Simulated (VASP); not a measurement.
# MgRh (R3m) in VASP: a series of runs

Runs on MgRh. Level: LDA. Tasks: single point.

Program: VASP 6.6.1. These are calculated values, not measurements. Logs are shortened: lines on timing, memory, paths and dates and some standing lists are left out, and cuts for length are marked.

### 1 The cell of the first run

It takes space group R3m (No. 160, trigonal). Conventional cell: a = 4.383 Å, b = 4.383 Å, c = 5.368 Å, α = 90.00°, β = 90.00°, γ = 120.00°. Within 3.2 Å of Mg (site symmetry 3m) lie 8 Rh at 2.42 to 2.95 Å and 6 Mg at 3.10 Å. Rh (site symmetry 3m) has 8 Mg at 2.42 to 2.95 Å and 6 Rh at 3.10 Å within 3.2 Å.

### 2 Single point, LDA (shortest bond scaled by 1.1)

Contents of INCAR:

```
SYSTEM = MgRh
PREC = Accurate
ENCUT = 520
EDIFF = 1E-6
ISMEAR = -1
SIGMA = 0.05
LREAL = .FALSE.
LASPH = .TRUE.
NELM = 60
ALGO = Normal
ISIF = 2
LWAVE = .FALSE.
LCHARG = .FALSE.
GGA = CA
NBANDS = 16
```

Contents of KPOINTS:

```
regular mesh
0
G
  10 10 10
  0 0 0
```

Contents of POSCAR:

```
MgRh
1.0
    3.0992000000      0.0000000000      0.0000000000
    0.0000000000      3.0992000000      0.0000000000
    0.0000000000      0.0000000000      3.0992000000
Mg Rh
1 1
Direct
    0.0250000000      0.0250000000      0.0250000000
    0.4750000000      0.4750000000      0.4750000000
```

Potentials or basis: VASP PAW LDA potentials, release 64 (Mg, Rh_pv).

Run with:

```bash
cat potpaw_LDA.64/Mg/POTCAR potpaw_LDA.64/Rh_pv/POTCAR > POTCAR
mpirun -np 1 vasp_std > vasp.out
```

OUTCAR:

```text
SYSTEM = MgRh
   PREC = Accurate
   ENCUT = 520
   EDIFF = 1E-6
   ISMEAR = -1
   LREAL = .FALSE.
   LASPH = .TRUE.
   NELM = 60
   ISIF = 2
   GGA = CA

 ion  position               nearest neighbor table
   1  0.025  0.025  0.025-   2 2.42   2 2.61   2 2.61   2 2.61   2 2.78   2 2.78   2 2.78   2 2.95

   2  0.475  0.475  0.475-   1 2.42   1 2.61   1 2.61   1 2.61   1 2.78   1 2.78   1 2.78   1 2.95

  LATTYP: Found a simple cubic cell.
 ALAT       =     3.0992000000

  Lattice vectors:

 A1 = (   3.0992000000,   0.0000000000,   0.0000000000)
 A2 = (   0.0000000000,   3.0992000000,   0.0000000000)
 A3 = (   0.0000000000,   0.0000000000,   3.0992000000)

Analysis of symmetry for initial positions (statically):
=====================================================================
 Subroutine PRICEL returns:
 Original cell was already a primitive cell.

 Routine SETGRP: Setting up the symmetry group for a
 simple cubic supercell.

 Subroutine GETGRP returns: Found  6 space group operations
 (whereof  6 operations were pure point group operations)
 out of a pool of 48 trial point group operations.

The static configuration has the point symmetry C_3v.

Analysis of symmetry for dynamics (positions and initial velocities):
=====================================================================
 Subroutine PRICEL returns:
 Original cell was already a primitive cell.

 Routine SETGRP: Setting up the symmetry group for a
 simple cubic supercell.

 Subroutine GETGRP returns: Found  6 space group operations
 (whereof  6 operations were pure point group operations)
 out of a pool of 48 trial point group operations.

The dynamic configuration has the point symmetry C_3v.

 Subroutine INISYM returns: Found  6 space group operations
 (whereof  6 operations are pure point group operations),
 and found     1 'primitive' translations

----------------------------------------------------------------------------------------

                                     Primitive cell

  volume of cell :      29.7679

  direct lattice vectors                    reciprocal lattice vectors
     3.099200000  0.000000000  0.000000000     0.322663913  0.000000000  0.000000000
     0.000000000  3.099200000  0.000000000     0.000000000  0.322663913  0.000000000
     0.000000000  0.000000000  3.099200000     0.000000000  0.000000000  0.322663913

  length of vectors
     3.099200000  3.099200000  3.099200000     0.322663913  0.322663913  0.322663913

  position of ions in fractional coordinates (direct lattice)
     0.025000000  0.025000000  0.025000000
     0.475000000  0.475000000  0.475000000

  ion indices of the primitive-cell ions
   primitive index   ion index
                 1           1
                 2           2

----------------------------------------------------------------------------------------

 KPOINTS: regular mesh

Automatic generation of k-mesh.
 Grid dimensions read from file:
 generate k-points for:   10   10   10

 Generating k-lattice:

  Cartesian coordinates                     Fractional coordinates (reciprocal lattice)
     0.032266391  0.000000000  0.000000000     0.100000000  0.000000000  0.000000000
     0.000000000  0.032266391  0.000000000     0.000000000  0.100000000  0.000000000
     0.000000000  0.000000000  0.032266391     0.000000000  0.000000000  0.100000000

  Length of vectors
     0.032266391  0.032266391  0.032266391

  Shift w.r.t. Gamma in fractional coordinates (k-lattice)
     0.000000000  0.000000000  0.000000000

 Subroutine IBZKPT returns following result:
 ===========================================

 Found    116 irreducible k-points:

 Following reciprocal coordinates:
            Coordinates               Weight
  0.000000  0.000000  0.000000      1.000000
  0.100000  0.000000  0.000000      6.000000
  0.200000  0.000000  0.000000      6.000000
  0.300000  0.000000  0.000000      6.000000
  0.400000  0.000000  0.000000      6.000000
  0.500000  0.000000  0.000000      3.000000
[... 16 lines left out ...]
  0.300000  0.300000  0.000000      6.000000
 -0.300000  0.300000  0.000000      6.000000
 [... further k-points ...]
   k-points           NKPTS =    116   k-points in BZ     NKDIM =    116   number of bands    NBANDS=     16
   number of dos      NEDOS =    301   number of ions     NIONS =      2
   total plane-waves  NPLWV =  13824
   dimension x,y,z NGX =    24 NGY =   24 NGZ =   24
   dimension x,y,z NGXF=    48 NGYF=   48 NGZF=   48
   ions per type =               1   1
   NGX,Y,Z   is equivalent  to a cutoff of  12.87, 12.87, 12.87 a.u.
   NGXF,Y,Z  is equivalent  to a cutoff of  25.75, 25.75, 25.75 a.u.
 SYSTEM =  MgRh
   PREC   = accura    normal or accurate (medium, high low for compatibility)
   ISTART =      0    job   : 0-new  1-cont  2-samecut
   ICHARG =      2    charge: 1-file 2-atom 10-const
   ISPIN  =      1    spin polarized calculation?
   LNONCOLLINEAR =      F non collinear calculations
   LSORBIT =      F    spin-orbit coupling
   LASPH  =      T    aspherical Exc in radial PAW
   ENCUT  =  520.0 eV  38.22 Ry    6.18 a.u.   5.76  5.76  5.76*2*pi/ulx,y,z
   NELM   =     60;   NELMIN=  2; NELMDL= -5     # of ELM steps
   EDIFF  = 0.1E-05   stopping-criterion for ELM
   LREAL  =      F    real-space projection
   EDIFFG = 0.1E-04   stopping-criterion for IOM
   NSW    =      0    number of steps for IOM
   IBRION =     -1    ionic relax: 0-MD 1-quasi-New 2-CG
   NFREE  =      0    steps in history (QN), initial steepest desc. (CG)
   ISIF   =      2    stress and relaxation
   ISYM   =      2    0-nonsym 1-usesym 2-fastsym
   POTIM  = 0.5000    time-step for ionic-motion
   TEBEG  =    0.0;   TEEND  =   0.0 temperature during run
   PSTRESS=    0.0 pullay stress
   NELECT =      17.0000    total number of electrons
   NUPDOWN=      -1.0000    fix difference up-down
   EMIN   =  10.00;   EMAX   =-10.00  energy-range for DOS
   EFERMI =   0.00;   METHOD = LEGACY
   ISMEAR =    -1;   SIGMA  =   0.05  broadening in eV -4-tet -1-fermi 0-gaus
   EFERMI_NEDOS =   21; number of points for ismear=-14 and -15
   IALGO  =     38    algorithm
   IMIX   =      4    mixing-type and parameters
     AMIX     =   0.40;   BMIX     =  1.00
     AMIX_MAG =   1.60;   BMIX_MAG =  1.00
  volume/ion in A,a.u.               =      14.88       100.44
  Fermi-wavevector in a.u.,A,eV,Ry     =   1.358235  2.566692 25.100054  1.844802
  Thomas-Fermi vector in A             =   2.485085
   LORBIT       =      0    0 simple, 1 ext, 2 COOP (PROOUT), +10 PAW based schemes
   GGA     = CA    functional components
   LHFCALC =     F    Hartree Fock is set to
   AEXX    =    0.0000 exact exchange contribution
   IVDW    =     0    specifies the selected vdW correction
   LEPSILON=     F    determine dielectric tensor
   LRPA    =     F    only Hartree local field effects (RPA)
 non-spin polarized calculation
  energy-cutoff  :      520.00
  volume of cell :       29.77
 maximum number of plane-waves:       840
   NGX = 11   NGY = 11   NGZ = 11

 number of electron      17.0000002 magnetization

 Free energy of the ion-electron system (eV)
  ---------------------------------------------------
  ext. energy  EPLUGINS =         0.00000000
  ---------------------------------------------------
  free energy    TOTEN  =       -11.27299154 eV

  energy without entropy =      -11.26214034  energy(sigma->0) =      -11.26756594

 E-fermi :   6.4982     XC(G=0): -11.9680

 val. band max:        6.4978656086   @ k =   0.4000   0.4000   0.3000
 cond. band min:       6.5031786409   @ k =  -0.3000   0.4000   0.4000
 fundamental gap:      0.0053130323
 Fermi energy:         6.4982472810

 k-point     1 :       0.0000    0.0000    0.0000
  band No.  band energies     occupation
      1     -38.4755      2.00000
      2     -38.4516      2.00000
      3     -38.4516      2.00000
      4      -0.4733      2.00000
      5       3.5448      2.00000
      6       3.5448      2.00000
[... 8 lines left out ...]
     15      22.6650      0.00000
     16      26.2452      0.00000

 k-point     2 :       0.1000    0.0000    0.0000
  band No.  band energies     occupation
      1     -38.4791      2.00000
      2     -38.4564      2.00000
      3     -38.4509      2.00000
      4      -0.2968      2.00000
      5       3.5864      2.00000
      6       3.6282      2.00000
[... 8 lines left out ...]
     15      23.2457      0.00000
     16      25.7752      0.00000

 k-point     3 :       0.2000    0.0000    0.0000
  band No.  band energies     occupation
      1     -38.4964      2.00000
      2     -38.4610      2.00000
      3     -38.4490      2.00000
      4       0.2120      2.00000
      5       3.6986      2.00000
      6       3.8406      2.00000
[... 8 lines left out ...]
     15      24.6707      0.00000
     16      24.7126      0.00000

 k-point     4 :       0.3000    0.0000    0.0000
  band No.  band energies     occupation
      1     -38.5236      2.00000
      2     -38.4608      2.00000
      3     -38.4468      2.00000
      4       0.9843      2.00000
      5       3.8440      2.00000
      6       4.0575      2.00000
[... 8 lines left out ...]
     15      23.3424      0.00000
     16      23.5993      0.00000
[... 324 lines left out ...]
 k-point    22 :       0.5000    0.2000    0.0000
  band No.  band energies     occupation
      1     -38.5521      2.00000
      2     -38.4845      2.00000
      3     -38.4475      2.00000
      4       2.9882      2.00000
      5       3.3467      2.00000
      6       4.4093      2.00000
[... 8 lines left out ...]
     15      21.5633      0.00000
     16      23.7177      0.00000

 k-point    23 :       0.3000    0.3000    0.0000
  band No.  band energies     occupation
      1     -38.5259      2.00000
      2     -38.5067      2.00000
      3     -38.4482      2.00000
      4       2.1747      2.00000
      5       3.8129      2.00000
      6       4.8921      2.00000
[... 8 lines left out ...]
     15      23.0236      0.00000
     16      23.3814      0.00000

 k-point    24 :      -0.3000    0.3000    0.0000
  band No.  band energies     occupation
      1     -38.5244      2.00000
      2     -38.5082      2.00000
      3     -38.4482      2.00000
      4       2.1801      2.00000
      5       3.7835      2.00000
      6       4.8946      2.00000
[... 8 lines left out ...]
     15      23.0301      0.00000
     16      23.2916      0.00000

 [... further k-points ...]
[... 5 lines left out ...]
  --------------------------------------------------------------------------------------
  -------------------------------------------------------------------------------------
  Total       -0.6435948     -0.6435948     -0.6435948      0.4241594      0.4241594      0.4241594
  in kB      -34.6397135    -34.6397135    -34.6397135     22.8292069     22.8292069     22.8292069
  external PRESSURE =     -34.6397135 kB  Pullay stress =       0.0000000 kB

 VOLUME and BASIS-vectors are now :
 -----------------------------------------------------------------------------
  energy-cutoff  :      520.00
  volume of cell :       29.77
      direct lattice vectors                 reciprocal lattice vectors
     3.099200000  0.000000000  0.000000000     0.322663913  0.000000000  0.000000000
     0.000000000  3.099200000  0.000000000     0.000000000  0.322663913  0.000000000
     0.000000000  0.000000000  3.099200000     0.000000000  0.000000000  0.322663913

 POSITION                                       TOTAL-FORCE (eV/Angst)
 -----------------------------------------------------------------------------------
      0.07748      0.07748      0.07748        -0.930840     -0.930840     -0.930840
      1.47212      1.47212      1.47212         0.930840      0.930840      0.930840
 -----------------------------------------------------------------------------------
    total drift:                                0.000581      0.000581      0.000578

  FREE ENERGIE OF THE ION-ELECTRON SYSTEM (eV)
  ---------------------------------------------------
  free  energy   TOTEN  =       -11.2729915358 eV

  energy  without entropy=      -11.2621403350  energy(sigma->0) =      -11.26756594
```

Wall time 55 s (1 thread of AMD EPYC 7R43 (Zen 3), shared host); peak memory 0.13 GiB.

Results:

```yaml
Free_energy: -11.2730 eV
Pressure: -3.5 GPa
Largest_force: 1.612 eV/Å
```

Forces in eV/Å, atoms in the order of the input:
```
Mg  -0.931 -0.931 -0.931
Rh   0.931  0.931  0.931
```

Levels at points of the mesh, in eV from the Fermi level:
| k point | band 6 | band 7 | band 8 | band 9 | band 10 | band 11 | band 12 | band 13 |
| --- | --- | --- | --- | --- | --- | --- | --- | --- |
| (0.00, 0.00, 0.00) | -2.95 | -0.27 | -0.18 | -0.18 | 8.16 | 8.16 | 8.46 | 11.71 |
| (0.50, 0.00, 0.00) | -2.48 | -1.26 | -1.25 | -0.08 | 1.67 | 9.43 | 11.81 | 11.83 |
| (0.50, 0.50, 0.00) | -1.12 | -1.08 | 0.63 | 0.74 | 0.81 | 4.52 | 7.22 | 14.53 |
| (0.50, 0.50, 0.50) | -3.08 | 0.70 | 0.70 | 4.56 | 4.56 | 4.61 | 6.92 | 9.20 |

Caveat: the cell differs from its parent crystal (shortest bond scaled by 1.1); forces of over 1 eV/Å act on the atoms, so gaps and moduli don't describe the material at rest.

### 3 Single point, LDA (shortest bond scaled by 0.94)

Contents of INCAR:

```
SYSTEM = MgRh
ALGO = Normal ; EDIFF = 1E-6
ENCUT = 520 ; GGA = CA
ISIF = 2 ; ISMEAR = -1
LASPH = .True. ; LCHARG = .True.
LELF = .True. ; LREAL = .False.
LVHAR = .True. ; LWAVE = .False.
NBANDS = 16 ; NELM = 60
PREC = Accurate ; SIGMA = 0.05
```

Contents of KPOINTS:

```
k-points
0
Gamma
  10 10 10
  0 0 0
```

Contents of POSCAR:

```
MgRh
1.0
    3.0992000000      0.0000000000      0.0000000000
    0.0000000000      3.0992000000      0.0000000000
    0.0000000000      0.0000000000      3.0992000000
Mg Rh
1 1
Direct
   -0.0150000000     -0.0150000000     -0.0150000000
    0.5150000000      0.5150000000      0.5150000000
```

Potentials or basis: VASP PAW LDA potentials, release 64 (Mg, Rh_pv).

Run with:

```bash
cat potpaw_LDA.64/Mg/POTCAR potpaw_LDA.64/Rh_pv/POTCAR > POTCAR
mpirun -np 1 vasp_std > vasp.out
```

It took 55 s on 1 thread of AMD EPYC 7R43 (Zen 3), shared host; peak memory 0.14 GiB.

It converged, with:

- Free energy: -11.4058 eV
- Pressure: -5.5 GPa
- Largest force: 0.890 eV/Å

Forces in eV/Å, atoms in the order of the input:
```
Mg   0.514  0.514  0.514
Rh  -0.514 -0.514 -0.514
```

Stress tensor (GPa, compression positive):
```
-5.49  0.79  0.79
 0.79 -5.49  0.79
 0.79  0.79 -5.49
```

Levels at points of the mesh, in eV from the Fermi level:
```csv
k point,band 5,band 6,band 7,band 8,band 9,band 10,band 11,band 12,band 13,band 14
"(0.00, 0.00, 0.00)",-2.94,-2.94,-0.22,-0.19,-0.19,8.22,8.22,8.32,11.58,11.58
"(0.50, 0.00, 0.00)",-2.58,-2.45,-1.25,-1.25,-0.06,1.67,9.34,11.72,11.73,14.41
"(0.50, 0.50, 0.00)",-2.57,-1.10,-1.08,0.64,0.71,0.74,4.51,7.29,14.41,15.11
"(0.50, 0.50, 0.50)",-3.11,-3.10,0.71,0.71,4.56,4.56,4.58,7.16,9.18,9.18
```

Caveat: the cell differs from its parent crystal (shortest bond scaled by 0.94).

### 4 Single point, LDA (shortest bond scaled by 0.82)

Contents of INCAR:

```
ALGO = Normal ; EDIFF = 1E-6
ENCUT = 520 ; ISIF = 2
ISMEAR = -1 ; LASPH = True
LCHARG = False ; LREAL = False
LWAVE = False ; NBANDS = 16
NELM = 100 ; PREC = Accurate
SIGMA = 0.05
```

Contents of KPOINTS:

```
k-points
0
Gamma
  10 10 10
```

Contents of POSCAR:

```
MgRh
1.0
    3.0992000000      0.0000000000      0.0000000000
    0.0000000000      3.0992000000      0.0000000000
    0.0000000000      0.0000000000      3.0992000000
Mg Rh
1 1
Direct
   -0.0450000000     -0.0450000000     -0.0450000000
    0.5450000000      0.5450000000      0.5450000000
```

Potentials or basis: VASP PAW LDA potentials, release 64 (Mg, Rh_pv).

Run with:

```bash
cat potpaw_LDA.64/Mg/POTCAR potpaw_LDA.64/Rh_pv/POTCAR > POTCAR
mpirun -np 1 vasp_std > vasp.out
```

OUTCAR:

```text
EDIFF = 1E-6
   ENCUT = 520
   ISIF = 2
   ISMEAR = -1
   LASPH = True
   LREAL = False
   NELM = 100
   PREC = Accurate

 ion  position               nearest neighbor table
   1  0.955  0.955  0.955-   2 2.20   2 2.56   2 2.56   2 2.56   2 2.88   2 2.88   2 2.88   2 3.17

   2  0.545  0.545  0.545-   1 2.20   1 2.56   1 2.56   1 2.56   1 2.88   1 2.88   1 2.88   1 3.17

  LATTYP: Found a simple cubic cell.
 ALAT       =     3.0992000000

  Lattice vectors:

 A1 = (   3.0992000000,   0.0000000000,   0.0000000000)
 A2 = (   0.0000000000,   3.0992000000,   0.0000000000)
 A3 = (   0.0000000000,   0.0000000000,   3.0992000000)
[... 625 lines left out ...]
      6       4.8275      2.00000
[... 8 lines left out ...]
     15      22.7347      0.00000
     16      23.5253      0.00000

 [... further k-points ...]
[... 5 lines left out ...]
  --------------------------------------------------------------------------------------
  -------------------------------------------------------------------------------------
  Total        0.7963255      0.7963255      0.7963255      1.5839029      1.5839029      1.5839029
  in kB       42.8600252     42.8600252     42.8600252     85.2492006     85.2492006     85.2492006
  external PRESSURE =      42.8600252 kB  Pullay stress =       0.0000000 kB

 VOLUME and BASIS-vectors are now :
 -----------------------------------------------------------------------------
  energy-cutoff  :      520.00
  volume of cell :       29.77
      direct lattice vectors                 reciprocal lattice vectors
     3.099200000  0.000000000  0.000000000     0.322663913  0.000000000  0.000000000
     0.000000000  3.099200000  0.000000000     0.000000000  0.322663913  0.000000000
     0.000000000  0.000000000  3.099200000     0.000000000  0.000000000  0.322663913

 POSITION                                       TOTAL-FORCE (eV/Angst)
 -----------------------------------------------------------------------------------
      2.95974      2.95974      2.95974         2.209851      2.209851      2.209851
      1.68906      1.68906      1.68906        -2.209851     -2.209851     -2.209851
 -----------------------------------------------------------------------------------
    total drift:                               -0.000939     -0.000939     -0.000937

  FREE ENERGIE OF THE ION-ELECTRON SYSTEM (eV)
  ---------------------------------------------------
  free  energy   TOTEN  =       -10.7136586288 eV

  energy  without entropy=      -10.7032542770  energy(sigma->0) =      -10.70845645
```

OSZICAR:

```text
N       E                     dE             d eps       ncg     rms          rms(c)
DAV:   1     0.126117714144E+03    0.12612E+03   -0.99149E+03  3840   0.102E+03
DAV:   2    -0.898298078982E+01   -0.13510E+03   -0.12782E+03  4144   0.299E+02
DAV:   3    -0.109579784354E+02   -0.19750E+01   -0.19713E+01  4480   0.397E+01
DAV:   4    -0.109695452893E+02   -0.11567E-01   -0.11566E-01  4296   0.309E+00
DAV:   5    -0.109697189942E+02   -0.17370E-03   -0.17370E-03  4704   0.386E-01    0.530E+00
DAV:   6    -0.107874272662E+02    0.18229E+00   -0.64455E-01  3984   0.899E+00    0.163E+00
DAV:   7    -0.107318798518E+02    0.55547E-01   -0.95987E-02  4128   0.352E+00    0.136E+00
DAV:   8    -0.107143734545E+02    0.17506E-01   -0.16214E-02  4448   0.111E+00    0.163E-01
DAV:   9    -0.107136829465E+02    0.69051E-03   -0.10637E-03  4368   0.338E-01    0.406E-02
DAV:  10    -0.107136618964E+02    0.21050E-04   -0.82105E-05  5320   0.764E-02    0.181E-02
DAV:  11    -0.107136588265E+02    0.30698E-05   -0.50507E-06  4128   0.359E-02    0.280E-03
DAV:  12    -0.107136586288E+02    0.19773E-06   -0.50748E-07  2408   0.113E-02
   1 F= -.10713659E+02 E0= -.10708456E+02  d E =-.104044E-01
```

It took 54 s on 1 thread of AMD EPYC 7R43 (Zen 3), shared host; peak memory 0.14 GiB.

What came out:

* Free energy: -10.7137 eV
* Pressure: 4.3 GPa
* Largest force: 3.828 eV/Å

Forces on the atoms (eV/Å):
```
Mg   2.210  2.210  2.210
Rh  -2.210 -2.210 -2.210
```

Levels at points of the mesh, in eV from the Fermi level:
```
           k point  band 7  band 8  band 9  band 10  band 11  band 12
(0.00, 0.00, 0.00)   -0.39   -0.16   -0.16     8.04     8.04     8.96
(0.50, 0.00, 0.00)   -1.28   -1.27   -0.13     1.68     9.74    12.09
(0.50, 0.50, 0.00)   -1.08    0.60    0.83     1.03     4.57     7.03
(0.50, 0.50, 0.50)    0.68    0.68    4.57     4.57     4.70     6.55
```

Caveat: the cell differs from its parent crystal (shortest bond scaled by 0.82); forces of over 1 eV/Å act on the atoms, so gaps and moduli don't describe the material at rest.
